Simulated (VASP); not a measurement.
A run of VASP 6.6.1 is set up as follows.

The input INCAR:

```
SYSTEM = YCu2S2
  ALGO = Normal
  EDIFF = 1E-6
  ENCUT = 600
  GGA = PE
  GGA_COMPAT = .False.
  ISIF = 2
  ISMEAR = 1
  LASPH = .True.
  LCHARG = .True.
  LELF = .True.
  LREAL = .False.
  LVHAR = .True.
  LWAVE = .False.
  NBANDS = 30
  NELM = 120
  PREC = Accurate
  SIGMA = 0.1
```

The input KPOINTS:

```
k-points
0
Gamma
  7 7 4
  0 0 0
```

File POSCAR:

```
YCu2S2
1.0
    3.9274000000      0.0000000000      0.0000000000
   -1.9637000000      3.4012300000      0.0000000000
    0.0000000000      0.0000000000      6.4141100000
Y Cu S
1 2 2
Direct
    0.0000000000      0.0000000000      0.0000000000
    0.6666666667      0.3333333333      0.6583600000
    0.3333333333      0.6666666667      0.3416400000
    0.6666666667      0.3333333333      0.2673900000
    0.3333333333      0.6666666667      0.7326100000
```

Potentials or basis: VASP PAW PBE potentials, release 64 (Y_sv, Cu, S).

Command:

```console
$ cat potpaw_PBE.64/Y_sv/POTCAR potpaw_PBE.64/Cu/POTCAR potpaw_PBE.64/S/POTCAR > POTCAR
$ mpirun -np 1 vasp_std > vasp.out
```

Problem. Estimate the band gap on the k mesh.

Solution. Zero (an odd number of electrons rules out a gap without spin polarisation).

Problem. Predict the largest force.

Solution. 0.083 eV/Å.

Stress tensor (GPa, compression positive):
```
0.24 0.00 0.00
0.00 0.24 0.00
0.00 0.00 0.46
```

With open d or f shells a metallic result of PBE can be an artefact of self-interaction; +U or a hybrid may open a gap.

Timing: the PBE single point behind this (5 atoms in its input) took 2.8 min (wall time) on one MPI rank of Intel Xeon 8481C. The host was shared with other jobs.
